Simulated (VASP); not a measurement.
Set up this calculation in VASP 6.6.1, as the native input.

```yaml
Task: single point
Functional: PBEsol
Potentials_or_basis: VASP PAW PBE potentials, release 64 (Al, Ru_pv)
Cutoff: 520 eV
k_mesh: 20 × 20 × 7
Occupations: gaussian, width 0.15 eV
Spin: no spin polarisation
Dipole_correction: no
Further_INCAR_settings: ALGO = Fast; EDIFF = 1e-06; NBANDS = 34
```

The structure of AlRu lies in POSCAR:

```
AlRu
1.0
    0.0000000000     -2.9764078218      0.0000000000
    0.0000000000      0.0000000000     -2.9764078218
   14.9292234653      0.0000000000      0.0000000000
Al Ru
3 3
Direct
    0.0000000000      0.0000000000      0.1495159511
    0.0000000000      0.0000000000      0.3488838438
    0.0000000000      0.0000000000      0.5482517365
    0.5000000000      0.5000000000      0.0498320048
    0.5000000000      0.5000000000      0.2491998975
    0.5000000000      0.5000000000      0.4485677902
```

This cell differs from its parent crystal: the distance across one plane changed.

These files were run (other wordings do the same):

INCAR

```
PREC = Accurate
ENCUT = 520
EDIFF = 1E-6
ISMEAR = 0
SIGMA = 0.15
LREAL = False
LASPH = True
NELM = 100
ALGO = Fast
ISIF = 2
LWAVE = False
LCHARG = False
GGA = PS
NBANDS = 34
```

KPOINTS

```
Automatic mesh
0
Gamma
  20 20 7
```

Potentials or basis: VASP PAW PBE potentials, release 64 (Al, Ru_pv).

Command:

```bash
$ cat potpaw_PBE.64/Al/POTCAR potpaw_PBE.64/Ru_pv/POTCAR > POTCAR
$ mpirun -np 1 vasp_std > vasp.out
```

It gave:

```json
{
  "Pressure": "-4.9 GPa",
  "Largest force": "1.432 eV/Å",
  "Band gap on the k mesh": "zero (an odd number of electrons rules out a gap without spin polarisation)"
}
```

Caveat: the cell differs from its parent crystal (the distance across one plane changed); the cell stands under tension; the PAW data sets were made with another functional, which shifts forces and pressure a little.

It took 53 min on 1 thread of AMD EPYC 7R13, on a shared host, peak memory 0.89 GiB.
